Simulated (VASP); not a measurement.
# CaAl4O (Cmmm) in VASP: further runs, part 2 of 2

VASP 6.6.1. Earlier steps stand in the parts before.

### Step 3. Single point, PBE, collinear spin, ferromagnetic start

This run uses another cell than the first one, of 16.22 Å³/atom.

File INCAR:

```
SYSTEM = CaAl4O
PREC     = Accurate       ! precision mode
ENCUT    = 520            ! plane-wave cutoff, eV
EDIFF    = 1E-6           ! SCF threshold, eV
ISMEAR   = 0              ! smearing method
SIGMA    = 0.1            ! smearing width, eV
LREAL    = .False.        ! projectors in reciprocal space
LASPH    = .True.         ! aspherical terms in the spheres
NELM     = 150            ! most SCF steps
ALGO     = Normal         ! electronic algorithm
ISIF     = 2              ! what is computed and relaxed
LWAVE    = .False.        ! write WAVECAR
LCHARG   = .False.        ! write CHGCAR
ISPIN    = 2              ! spin polarisation
MAGMOM   = 0 0 0 0 0 1    ! initial moments
LORBIT   = 11             ! projections on sites
GGA      = PE             ! functional
NBANDS   = 27             ! bands
```

File KPOINTS:

```
regular mesh
0
Gamma
  4 4 4
  0 0 0
```

File POSCAR:

```
CaAl4O
1.0
    2.6204313400     -4.4071608500      0.0000000000
    2.6204313400      4.4071608500      0.0000000000
    0.0000000000      0.0000000000      4.2135959500
Ca Al O
1 4 1
Direct
    0.0000000000      0.0000000000      0.0000000000
    0.6684866500      0.3315133500      0.0000000000
    0.3315133500      0.6684866500      0.0000000000
    0.5000000000      0.0000000000      0.5000000000
    0.0000000000      0.5000000000      0.5000000000
    0.5000000000      0.5000000000      0.5000000000
```

Potentials or basis: VASP PAW PBE potentials, release 64 (Ca_sv, Al, O).

The run is started by

```console
cat potpaw_PBE.64/Ca_sv/POTCAR potpaw_PBE.64/Al/POTCAR potpaw_PBE.64/O/POTCAR > POTCAR
mpirun -np 1 vasp_std > vasp.out
```

OUTCAR:

```text
SYSTEM = CaAl4O
   PREC = Accurate
   ENCUT = 520
   EDIFF = 1E-6
   ISMEAR = 0
   LREAL = .False.
   LASPH = .True.
   NELM = 150
   ISIF = 2
   ISPIN = 2
   LORBIT = 11
   GGA = PE

 ion  position               nearest neighbor table
   1  0.000  0.000  0.000-   2 2.92   3 2.92   2 3.01   3 3.01   2 3.01   3 3.01
   2  0.668  0.332  0.000-   6 2.58   6 2.58   4 2.58   4 2.58   5 2.58   5 2.58   1 2.92   3 2.97
                             3 2.99   3 2.99   1 3.01   1 3.01
   3  0.332  0.668  0.000-   6 2.58   6 2.58   4 2.58   4 2.58   5 2.58   5 2.58   1 2.92   2 2.97
                             2 2.99   2 2.99   1 3.01   1 3.01
   4  0.500  0.000  0.500-   6 2.56   6 2.56   2 2.58   2 2.58   3 2.58   3 2.58   5 2.62   5 2.62

   5  0.000  0.500  0.500-   6 2.56   6 2.56   2 2.58   2 2.58   3 2.58   3 2.58   4 2.62   4 2.62

   6  0.500  0.500  0.500-   4 2.56   5 2.56   4 2.56   5 2.56   2 2.58   3 2.58   2 2.58   3 2.58

  LATTYP: Found a base centered orthorhombic cell.
 ALAT       =     5.2408626800
 B/A-ratio  =     1.6818455736
 C/A-ratio  =     0.8039890009

  Lattice vectors:

 A1 = (   2.6204313400,  -4.4071608500,   0.0000000000)
 A2 = (   2.6204313400,   4.4071608500,   0.0000000000)
 A3 = (   0.0000000000,   0.0000000000,   4.2135959500)

Analysis of symmetry for initial positions (statically):
=====================================================================
 Subroutine PRICEL returns:
 Original cell was already a primitive cell.

 Routine SETGRP: Setting up the symmetry group for a
 base centered orthorhombic supercell.

 Subroutine GETGRP returns: Found  8 space group operations
 (whereof  8 operations were pure point group operations)
 out of a pool of  8 trial point group operations.

The static configuration has the point symmetry D_2h.

Analysis of symmetry for dynamics (positions and initial velocities):
=====================================================================
 Subroutine PRICEL returns:
[... 186 lines left out ...]

 k-point     1 :       0.0000    0.0000    0.0000
  band No.  band energies     occupation
      1     -34.0445      1.00000
      2     -15.1675      1.00000
      3     -15.1549      1.00000
      4     -15.0956      1.00000
      5     -11.3424      1.00000
      6      -2.5381      1.00000
[... 598 lines left out ...]
     25      13.6409      0.00000
     26      14.1308      0.00000
 Fermi energy:         7.0352443856

 spin component 2

 k-point     1 :       0.0000    0.0000    0.0000
  band No.  band energies     occupation
      1     -34.0445      1.00000
      2     -15.1676      1.00000
      3     -15.1550      1.00000
      4     -15.0957      1.00000
      5     -11.3423      1.00000
      6      -2.5381      1.00000
[... 598 lines left out ...]
     25      13.6409      0.00000
     26      14.1307      0.00000
 [bands above 26 left out]

------------------------ aborting loop because EDIFF is reached ----------------------------------------

  FORCE on cell =-STRESS in cart. coord.  units (eV):
  Direction    XX          YY          ZZ          XY          YZ          ZX
  --------------------------------------------------------------------------------------
  -------------------------------------------------------------------------------------
  Total        7.5824514      0.6572916     10.3372695      0.0000000      0.0000000      0.0000000
  in kB      124.8261708     10.8206680    170.1773871      0.0000000      0.0000000      0.0000000
  external PRESSURE =     101.9414086 kB  Pullay stress =       0.0000000 kB

 VOLUME and BASIS-vectors are now :
 -----------------------------------------------------------------------------
  energy-cutoff  :      520.00
  volume of cell :       97.32
      direct lattice vectors                 reciprocal lattice vectors
     2.620431340 -4.407160850  0.000000000     0.190808281 -0.113451725  0.000000000
     2.620431340  4.407160850  0.000000000     0.190808281  0.113451725  0.000000000
     0.000000000  0.000000000  4.213595950     0.000000000  0.000000000  0.237326980

 POSITION                                       TOTAL-FORCE (eV/Angst)
 -----------------------------------------------------------------------------------
      0.00000      0.00000      0.00000         0.000000      0.000000      0.000000
      2.62043     -1.48510      0.00000         0.000000      0.872978      0.000000
      2.62043      1.48510      0.00000         0.000000     -0.872978      0.000000
      1.31022     -2.20358      2.10680         0.000000      0.000000      0.000000
      1.31022      2.20358      2.10680         0.000000      0.000000      0.000000
      2.62043      0.00000      2.10680        -0.000000      0.000000      0.000000
 -----------------------------------------------------------------------------------
    total drift:                                0.000000      0.000000     -0.000000

  FREE ENERGIE OF THE ION-ELECTRON SYSTEM (eV)
  ---------------------------------------------------
  free  energy   TOTEN  =       -22.2872688723 eV

  energy  without entropy=      -22.2729066057  energy(sigma->0) =      -22.28008774

 total charge

# of ion       s       p       d       tot
------------------------------------------
    1        2.063   5.842   0.347   8.253
    2        0.476   0.354   0.000   0.830
    3        0.476   0.354   0.000   0.830
    4        0.453   0.374   0.000   0.827
    5        0.453   0.374   0.000   0.827
    6        1.620   3.198   0.000   4.818
--------------------------------------------------
tot          5.542  10.496   0.347  16.385

 magnetization (x)

# of ion       s       p       d       tot
------------------------------------------
    1       -0.000  -0.000  -0.000  -0.000
    2       -0.000  -0.000   0.000  -0.000
    3       -0.000  -0.000   0.000  -0.000
    4        0.000  -0.000   0.000   0.000
    5        0.000  -0.000   0.000   0.000
    6       -0.000   0.000   0.000   0.000
--------------------------------------------------
tot         -0.000   0.000  -0.000  -0.000
```

OSZICAR:

```text
N       E                     dE             d eps       ncg     rms          rms(c)
DAV:   1     0.138753551604E+03    0.13875E+03   -0.11748E+04  2268   0.905E+02
DAV:   2    -0.132847610073E+02   -0.15204E+03   -0.14419E+03  2665   0.212E+02
DAV:   3    -0.226882074659E+02   -0.94034E+01   -0.91911E+01  2979   0.473E+01
DAV:   4    -0.231410610239E+02   -0.45285E+00   -0.45042E+00  3533   0.858E+00
DAV:   5    -0.231464260816E+02   -0.53651E-02   -0.53633E-02  2859   0.979E-01    0.869E+00
DAV:   6    -0.228166608723E+02    0.32977E+00   -0.84980E+00  2643   0.128E+01    0.634E+00
DAV:   7    -0.223559521831E+02    0.46071E+00   -0.27217E+00  2975   0.659E+00    0.229E+00
DAV:   8    -0.222910460701E+02    0.64906E-01   -0.30382E-01  2493   0.248E+00    0.705E-01
DAV:   9    -0.222877546703E+02    0.32914E-02   -0.37260E-02  2852   0.861E-01    0.339E-01
DAV:  10    -0.222870438188E+02    0.71085E-03   -0.45831E-03  2850   0.300E-01    0.128E-01
DAV:  11    -0.222871452164E+02   -0.10140E-03   -0.58916E-04  2661   0.128E-01    0.795E-02
DAV:  12    -0.222872519750E+02   -0.10676E-03   -0.76674E-05  2754   0.458E-02    0.414E-02
DAV:  13    -0.222872681402E+02   -0.16165E-04   -0.29811E-05  2518   0.264E-02    0.127E-02
DAV:  14    -0.222872688723E+02   -0.73212E-06   -0.37135E-06  2438   0.102E-02
   1 F= -.22287269E+02 E0= -.22280088E+02  d E =-.143623E-01  mag=    -0.0001
```

stdout:

```text
POSCAR found type information on POSCAR CaAlO
 POSCAR found :  3 types and       6 ions
 scaLAPACK will be used
 LDA part: xc-table for (Slater+PW92), standard interpolation
 POSCAR, INCAR and KPOINTS ok, starting setup
 FFT: planning ... GRIDC
 FFT: planning ... GRID_SOFT
 FFT: planning ... GRID
 WAVECAR not read
 entering main loop
```

Wall time 1.7 min (1 thread of Intel Xeon Platinum 8488C (Sapphire Rapids), shared host); peak memory 0.3 GiB.

What came out:

- Free energy: -22.2873 eV
- Pressure: 10.2 GPa
- Largest force: 0.873 eV/Å
- Band gap on the k mesh: zero (filled and empty bands overlap)
- Net moment: 0.00 μB per cell
- Valence electrons inside the program's atomic spheres: Ca 8.25; Al 0.83; O 4.82

Forces in eV/Å, atoms in the order of the input:
```
Ca   0.000  0.000  0.000
Al   0.000  0.873  0.000
Al   0.000 -0.873  0.000
Al   0.000  0.000  0.000
Al   0.000  0.000  0.000
O    0.000  0.000  0.000
```

Stress tensor (GPa, compression positive):
```
12.48  0.00  0.00
 0.00  1.08  0.00
 0.00  0.00 17.02
```

Caveat: the k points lie up to 0.37 Å⁻¹ apart, too coarse for converged energies and pressures of a metal.

### Step 4. Single point, PBE, collinear spin, ferromagnetic start

File INCAR:

```
SYSTEM = CaAl4O
PREC = Accurate
ENCUT = 520
EDIFF = 1E-6
ISMEAR = 0
SIGMA = 0.1
LREAL = .FALSE.
LASPH = .TRUE.
NELM = 150
ALGO = Normal
ISIF = 2
LWAVE = .FALSE.
LCHARG = .FALSE.
ISPIN = 2
MAGMOM = 0 0 0 0 0 1
LORBIT = 11
GGA = PE
NBANDS = 27
```

File KPOINTS:

```
Automatic mesh
0
G
  4 4 4
  0 0 0
```

File POSCAR:

```
CaAl4O
1.0
    2.7704339593     -4.1551327801      0.0000000000
    2.7704339593      4.1551327801      0.0000000000
    0.0000000000      0.0000000000      4.6613873446
Ca Al O
1 4 1
Direct
    0.0000000000      0.0000000000      0.0000000000
    0.6539918962      0.3460081038      0.0000000000
    0.3460081038      0.6539918962      0.0000000000
    0.5000000000      0.0000000000      0.5000000000
    0.0000000000      0.5000000000      0.5000000000
    0.5000000000      0.5000000000      0.5000000000
```

The run is started by

```console
cat potpaw_PBE.64/Ca_sv/POTCAR potpaw_PBE.64/Al/POTCAR potpaw_PBE.64/O/POTCAR > POTCAR
mpirun -np 1 vasp_std > vasp.out
```

It took 1.9 min on 1 thread of Intel Xeon Platinum 8488C (Sapphire Rapids), shared host; peak memory 0.32 GiB.

The run converged. Its results:

```
Free energy                                           : -23.1201 eV
Pressure                                              : 0.2 GPa
Largest force                                         : 0.004 eV/Å
Band gap on the k mesh                                : zero (filled and empty bands overlap)
Net moment                                            : 0.00 μB per cell
Valence electrons inside the program's atomic spheres : Ca 8.23; Al 0.80, 0.75 (each value once); O 4.83
```

Forces on the atoms (eV/Å):
```
Ca   0.000  0.000  0.000
Al   0.000  0.004  0.000
Al   0.000 -0.004  0.000
Al   0.000  0.000  0.000
Al   0.000  0.000  0.000
O    0.000  0.000  0.000
```

Stress tensor (GPa, compression positive):
```
0.12 0.00 0.00
0.00 0.25 0.00
0.00 0.00 0.14
```

Levels at points of the mesh, in eV from the Fermi level:
Spin up:
```
           k point  band 11  band 12  band 13  band 14  band 15  band 16  band 17  band 18
(0.00, 0.00, 0.00)    -3.45    -1.84    -0.81    -0.74     1.06     1.46     1.52     2.11
(0.50, 0.00, 0.00)    -3.08    -1.19    -0.93    -0.60     0.23     0.66     1.49     1.89
(0.50, 0.50, 0.00)    -3.30    -2.48    -1.81    -0.11     0.45     0.67     1.46     2.06
(0.00, 0.00, 0.50)    -2.69    -1.67    -1.55    -1.49    -0.33     0.82     2.28     2.42
(0.50, 0.00, 0.50)    -3.06    -1.77    -0.67    -0.14     0.37     1.47     2.21     2.85
(0.50, 0.50, 0.50)    -2.53    -2.18    -1.38    -0.89    -0.60    -0.15     2.00     3.65
```
Spin down:
```tsv
k point	band 10	band 11	band 12	band 13	band 14	band 15	band 16	band 17	band 18	band 19
(0.00, 0.00, 0.00)	-3.82	-3.45	-1.84	-0.81	-0.74	1.06	1.46	1.52	2.11	2.29
(0.50, 0.00, 0.00)	-3.09	-3.08	-1.19	-0.93	-0.60	0.23	0.66	1.49	1.89	2.86
(0.50, 0.50, 0.00)	-3.64	-3.30	-2.48	-1.81	-0.11	0.45	0.67	1.46	2.06	2.86
(0.00, 0.00, 0.50)	-3.44	-2.69	-1.67	-1.55	-1.49	-0.33	0.82	2.28	2.42	2.69
(0.50, 0.00, 0.50)	-4.35	-3.06	-1.77	-0.67	-0.14	0.37	1.47	2.21	2.85	3.45
(0.50, 0.50, 0.50)	-2.83	-2.53	-2.18	-1.38	-0.89	-0.60	-0.15	2.00	3.65	4.21
```

### Step 5. Relaxation of cell and atoms, PBE

File INCAR:

```
SYSTEM = CaAl4O
ALGO = Normal ; EDIFF = 1E-6
EDIFFG = -0.01 ; ENCUT = 600
GGA = PE ; IBRION = 2
ISIF = 3 ; ISMEAR = 0
LASPH = .True. ; LCHARG = .False.
LREAL = .False. ; LWAVE = .False.
NELM = 100 ; NSW = 100
PREC = Accurate ; SIGMA = 0.1
```

File KPOINTS:

```
k-points
0
Gamma
  8 8 8
  0 0 0
```

POSCAR is that of step 4.

The run is started by

```console
cat potpaw_PBE.64/Ca_sv/POTCAR potpaw_PBE.64/Al/POTCAR potpaw_PBE.64/O/POTCAR > POTCAR
mpirun -np 1 vasp_std > vasp.out
```

Wall time 5.6 min (1 thread of Intel Xeon Platinum 8488C (Sapphire Rapids), shared host); peak memory 0.44 GiB.

It converged, with:

| Item | Value |
| --- | --- |
| Free energy | -23.0719 eV |
| Relaxed volume | 17.85 Å³/atom |
| Relaxed cell | a = 4.982 Å, b = 4.982 Å, c = 4.658 Å, α = 90.00°, β = 90.00°, γ = 112.13° |
| Space group after relaxing (to 0.1 Å) | Cmmm (No. 65) |
| Energy gained by relaxing | 0.4 meV/atom |
| Ionic steps | 3 |
| Pressure after relaxing | 0.0 GPa |
| Largest force after relaxing | 0.006 eV/Å |
| Band gap on the k mesh | zero (bands 14 and 15 overlap by 1.14 eV) |

Forces in eV/Å, atoms in the order of the input:
```
Ca   0.000  0.000  0.000
Al   0.000 -0.006  0.000
Al   0.000  0.006  0.000
Al   0.000  0.000  0.000
Al   0.000  0.000  0.000
O    0.000  0.000  0.000
```

The path:
```
step  energy change (eV)  largest force (eV/Å)  pressure (GPa)  volume (Å³)
   1              0.0000                0.0946           -0.07       107.32
   2             -0.0019                0.0419           -0.03       107.20
   3             -0.0022                0.0062            0.01       107.12
```

Final structure:
```cif
data_structure
_symmetry_space_group_name_H-M 'P 1'
_symmetry_Int_Tables_number 1
_cell_length_a 4.9823
_cell_length_b 4.9823
_cell_length_c 4.6585
_cell_angle_alpha 90.000
_cell_angle_beta 90.000
_cell_angle_gamma 112.133
_cell_volume 107.12
loop_
_atom_site_label
_atom_site_type_symbol
_atom_site_fract_x
_atom_site_fract_y
_atom_site_fract_z
_atom_site_occupancy
Ca1 Ca 0.00000 0.00000 0.00000 1
Al1 Al 0.65491 0.34509 0.00000 1
Al2 Al 0.34509 0.65491 0.00000 1
Al3 Al 0.50000 0.00000 0.50000 1
Al4 Al 0.00000 0.50000 0.50000 1
O1 O 0.50000 0.50000 0.50000 1
```

Levels at points of the mesh, in eV from the Fermi level:
| k point | band 10 | band 11 | band 12 | band 13 | band 14 | band 15 | band 16 | band 17 | band 18 |
| --- | --- | --- | --- | --- | --- | --- | --- | --- | --- |
| (0.00, 0.00, 0.00) | -3.85 | -3.44 | -1.82 | -0.79 | -0.72 | 1.10 | 1.45 | 1.50 | 2.16 |
| (0.50, 0.00, 0.00) | -3.11 | -3.07 | -1.19 | -0.92 | -0.59 | 0.24 | 0.68 | 1.47 | 1.83 |
| (0.50, 0.50, 0.00) | -3.64 | -3.31 | -2.46 | -1.84 | -0.06 | 0.47 | 0.65 | 1.51 | 2.08 |
| (0.00, 0.00, 0.50) | -3.44 | -2.71 | -1.68 | -1.58 | -1.46 | -0.32 | 0.81 | 2.35 | 2.41 |
| (0.50, 0.00, 0.50) | -4.37 | -3.05 | -1.77 | -0.66 | -0.15 | 0.39 | 1.47 | 2.21 | 2.85 |
| (0.50, 0.50, 0.50) | -2.87 | -2.53 | -2.18 | -1.41 | -0.90 | -0.57 | -0.17 | 2.06 | 3.68 |

### Step 6. The runs side by side

| task | spin | cell | k mesh | cutoff (eV) | gap on the mesh (eV) | pressure (GPa) | moment (μB) | largest force (eV/Å) |
| --- | --- | --- | --- | --- | --- | --- | --- | --- |
| single point | off | a = 4.981, b = 4.981, c = 4.664 Å, angles 90.0, 90.0, 112.2°, 6 atoms, atomic positions A | 8 × 8 × 8 | 520 | none | 0.0 | - | - |
| single point | collinear, ferromagnetic start | a = 5.127, b = 5.127, c = 4.214 Å, angles 90.0, 90.0, 118.5°, 6 atoms, atomic positions B | 4 × 4 × 4 | 520 | none | 10.2 | 0.00 | 0.87 |
| single point | collinear, ferromagnetic start | a = 4.994, b = 4.994, c = 4.661 Å, angles 90.0, 90.0, 112.6°, 6 atoms, atomic positions C | 4 × 4 × 4 | 520 | none | 0.2 | 0.00 | - |
| relaxation of cell and atoms | off | relaxed from a = 4.994, b = 4.994, c = 4.661 Å, angles 90.0, 90.0, 112.6°, 6 atoms, atomic positions C | 8 × 8 × 8 | 600 | none | 0.0 | - | 0.01 |

Alike in all rows: level PBE; potentials or basis VASP PAW PBE potentials, release 64 (Ca_sv, Al, O); smearing gaussian 0.1 eV.

Caveats: some runs use coarse meshes.

Total energies depend on the potentials used, so only differences within one code and one set of settings carry meaning.
